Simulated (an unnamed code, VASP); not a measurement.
## One calculation of TiO2, two programs

```
CELL_PARAMETERS angstrom
-1.89942 1.89942 4.85027
1.89942 -1.89942 4.85027
1.89942 1.89942 -4.85027
ATOMIC_POSITIONS crystal
Ti 0.00000 0.00000 0.00000
Ti 0.75000 0.25000 0.50000
O 0.20646 0.20646 0.00000
O 0.95646 0.45646 0.50000
O 0.54354 0.04354 0.50000
O 0.79354 0.79354 0.00000
```

Alike in both runs: functional PBE; k mesh 10 × 10 × 10; occupations gaussian, width 0.02 eV; no spin polarisation.

The unnamed code relaxed the structure, and its values are those at the end. VASP's run is a single point on that final structure, the one shown.

|  | VASP | unnamed code |
| --- | --- | --- |
| version | VASP 6.6.1 | unnamed code |
| potentials or method | VASP PAW PBE potentials, release 64 (Ti_sv, O) | scalar-relativistic, plane waves, PAW |
| plane-wave cutoff (eV) | 600 | 420 |
| valence electrons in the cell | 48 | 48 |

```csv
,VASP,unnamed code,unnamed code less VASP
gap on the k mesh at the Fermi level (eV),2.11,2.14,+0.023
least direct gap on the mesh (eV),2.41,2.43,+0.021
pressure (GPa),0.4,0.0,-0.45
rms of the force components (eV/Å),0.008,0.000,-0.0082
```

With one functional, cell and mesh, what is left measures potentials, basis and numerics.

Time and hardware:

- unnamed code: 198 s of wall time on 1 thread of an Arm Neoverse N1, started by `dft run input.yaml --threads 1 --pin off --max-ram 3072MiB --backend cpu --events-out ev --progress --plain --runs-dir out`.

Each run was timed once on a host shared with other jobs, which can slow it. The unnamed code's time covers its whole relaxation, of 9 steps. The unnamed code was a development build.
